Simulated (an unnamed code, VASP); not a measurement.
# CaO: VASP beside the unnamed code

```
Ca O
1.0
     0.00000    2.40356    2.40356
     2.40356    0.00000    2.40356
     2.40356    2.40356    0.00000
Ca O
1 1
Direct
  0.00000 0.00000 0.00000
  0.50000 0.50000 0.50000
```

Alike in both runs: task single point; functional PBE-based global hybrid with a share of 0.25 of exact exchange; k mesh 6 × 6 × 6; occupations fermi-dirac, width 0.05 eV; no spin polarisation.

|  | VASP | unnamed code |
| --- | --- | --- |
| version | VASP 6.6.1 | unnamed code |
| potentials or method | VASP PAW PBE potentials, release 64 (Ca_sv, O) | unnamed-code PAW |
| plane-wave cutoff (eV) | 520 | 420 |
| valence electrons in the cell | 16 | 16 |

|  | VASP | unnamed code | unnamed code less VASP |
| --- | --- | --- | --- |
| gap on the k mesh at the Fermi level (eV) | 6.05 | 6.05 | +0.007 |
| least direct gap on the mesh (eV) | 6.48 | 6.49 | +0.007 |
| pressure (GPa) | -0.1 | -0.7 | -0.66 |

VASP's potentials were made for PBE, not for PBE-based global hybrid.

Cost of the runs:

- unnamed code: 17 s of wall time on 1 thread of an Intel Xeon at 2.3 GHz, started by `dft run input.yaml --threads 1 --pin off --max-ram 3584MiB --backend cpu --events-out ev --progress --plain --runs-dir out`.

Each time is that of a single run on a host shared with other jobs, which can slow it. A run may also have computed things that aren't shown. The unnamed code was a development build. These times show the scale of the cost.
